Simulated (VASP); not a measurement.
Here is a VASP 6.6.1 calculation.

File POSCAR:

```
Au
1.0
   -1.6210845928      1.6210845928      1.6210845928
    1.6210845928     -1.6210845928      1.6210845928
    1.6210845928      1.6210845928     -1.6210845928
Au
1
Direct
    0.0000000000      0.0000000000      0.0000000000
```

File INCAR.step1:

```
SYSTEM = Au
PREC = Accurate ; ENCUT = 550
ISMEAR = 0 ; SIGMA = 0.1
LREAL = .FALSE. ; LASPH = .TRUE.
NELM = 120 ; NBANDS = 12
GGA = PE ; ALGO = Normal
EDIFF = 1E-5 ; LWAVE = .TRUE.
LCHARG = .FALSE. ; GGA_COMPAT = .FALSE.
```

INCAR.step2

```
SYSTEM = Au
PREC = Accurate ; ENCUT = 550
EDIFF = 1E-6 ; ISMEAR = 0
SIGMA = 0.1 ; LREAL = .FALSE.
LASPH = .TRUE. ; NELM = 120
ALGO = Normal ; ISIF = 2
LWAVE = .FALSE. ; LCHARG = .FALSE.
METAGGA = R2SCAN ; LMIXTAU = .TRUE.
NBANDS = 12 ; ISTART = 1
GGA_COMPAT = .FALSE.
```

File KPOINTS:

```
Automatic mesh
0
G
  18 18 18
  0 0 0
```

Potentials or basis: VASP PAW PBE potentials, release 64 (Au).

Command:

```bash
$ cat potpaw_PBE.64/Au/POTCAR > POTCAR
$ cp INCAR.step1 INCAR
$ mpirun -np 1 vasp_std > vasp.out
$ cp INCAR.step2 INCAR
$ mpirun -np 1 vasp_std > vasp.out
```

Estimate the pressure.

5.5 GPa.

What does it give for the band gap on the k mesh?

Zero (an odd number of electrons rules out a gap without spin polarisation).

Caveat: the cell stands under pressure; the PAW data sets were made with another functional, which shifts forces and pressure a little; spin-orbit coupling is left out, which moves the levels of the heavy elements.

The r2SCAN single point behind this took 1.8 min on one MPI rank of Intel Xeon 8481C. The host was shared with other jobs.
